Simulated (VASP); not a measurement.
Input of a VASP 6.6.1 run:

INCAR

```
SYSTEM = V
  ALGO = Normal
  EDIFF = 1E-7
  EDIFFG = -0.01
  ENCUT = 500
  GGA = RE
  GGA_COMPAT = .False.
  IBRION = 2
  ISIF = 3
  ISMEAR = -1
  LASPH = .True.
  LCHARG = .False.
  LREAL = .False.
  LWAVE = .False.
  NELM = 120
  NELMIN = 4
  NSW = 80
  PREC = Accurate
  SIGMA = 0.1
```

KPOINTS

```
k-points
0
Gamma
  5 5 5
  0 0 0
```

The input POSCAR:

```
V
1.0
    4.8003007812      0.0000000000      0.0000000000
    0.0000000000      4.8003007812      0.0000000000
    0.0000000000      0.0000000000      4.8003007812
V
8
Direct
    0.0000000000      0.0000000000      0.0000000000
    0.5000000000      0.5000000000      0.5000000000
    0.2500000000      0.0000000000      0.5000000000
    0.7500000000      0.0000000000      0.5000000000
    0.5000000000      0.2500000000      0.0000000000
    0.5000000000      0.7500000000      0.0000000000
    0.0000000000      0.5000000000      0.2500000000
    0.0000000000      0.5000000000      0.7500000000
```

Potentials or basis: VASP PAW PBE potentials, release 64 (V_sv).

Command:

```bash
$ cat potpaw_PBE.64/V_sv/POTCAR > POTCAR
$ mpirun -np 1 vasp_std > vasp.out
```

(1) Estimate the space group after relaxing (to 0.1 Å).

(2) What does it give for the relaxed cell?

(3) Estimate the band gap on the k mesh.

Results:

(1) Pm-3n (No. 223).

(2) a = 4.815 Å, b = 4.815 Å, c = 4.815 Å, α = 90.00°, β = 90.00°, γ = 90.00°.

(3) zero (bands 52 and 53 overlap by 0.09 eV).

The revPBE cell relaxation behind this (8 atoms in its input) needed 4.1 min on one MPI rank of Intel Xeon 8481C. The host was shared with other jobs, which can slow a run.
